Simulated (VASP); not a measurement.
Input of a VASP 6.6.1 run:

The input INCAR:

```
  PREC = Accurate
  ENCUT = 500
  EDIFF = 1E-6
  ISMEAR = 0
  SIGMA = 0.2
  LREAL = F
  LASPH = T
  NELM = 120
  ALGO = Normal
  ISIF = 2
  LWAVE = F
  LCHARG = F
  GGA = PE
  NBANDS = 34
  GGA_COMPAT = F
```

KPOINTS

```
Automatic mesh
0
Gamma
  4 4 3
```

File POSCAR:

```
Ge3As2
1.0
    2.6889565659     -4.4969958687     -0.4462701578
    2.6889565659      4.4969958687     -0.4462701578
   -3.0935424161      0.0000000000      5.7357025073
Ge As
3 2
Direct
    0.0000000000      0.5000000000      0.5000000000
    0.5000000000      0.0000000000      0.5000000000
    0.0000000000      0.0000000000      0.5000000000
    0.6353341585      0.3646658415      0.0000000000
    0.3646658415      0.6353341585      0.0000000000
```

Potentials or basis: VASP PAW PBE potentials, release 64 (Ge_d, As).

Command:

```console
$ cat potpaw_PBE.64/Ge_d/POTCAR potpaw_PBE.64/As/POTCAR > POTCAR
$ mpirun -np 1 vasp_std > vasp.out
```

Question: What does it give for the band gap on the k mesh?

Answer: Zero (bands 26 and 27 overlap by 1.69 eV).

Question: What does it give for the largest force?

Answer: 0.013 eV/Å.

Question: What does it give for the pressure?

Answer: 0.1 GPa.

Stress tensor (GPa, compression positive):
```
-0.14  0.00 -0.21
 0.00  0.46  0.00
-0.21  0.00 -0.06
```

Caveat: the k points lie up to 0.40 Å⁻¹ apart, too coarse for converged energies and pressures of a metal.

Timing: the PBE single point behind this (5 atoms in its input) took 79 s of wall time on one MPI rank of Intel Xeon (Emerald Rapids). The host was shared with other jobs, which can slow a run.
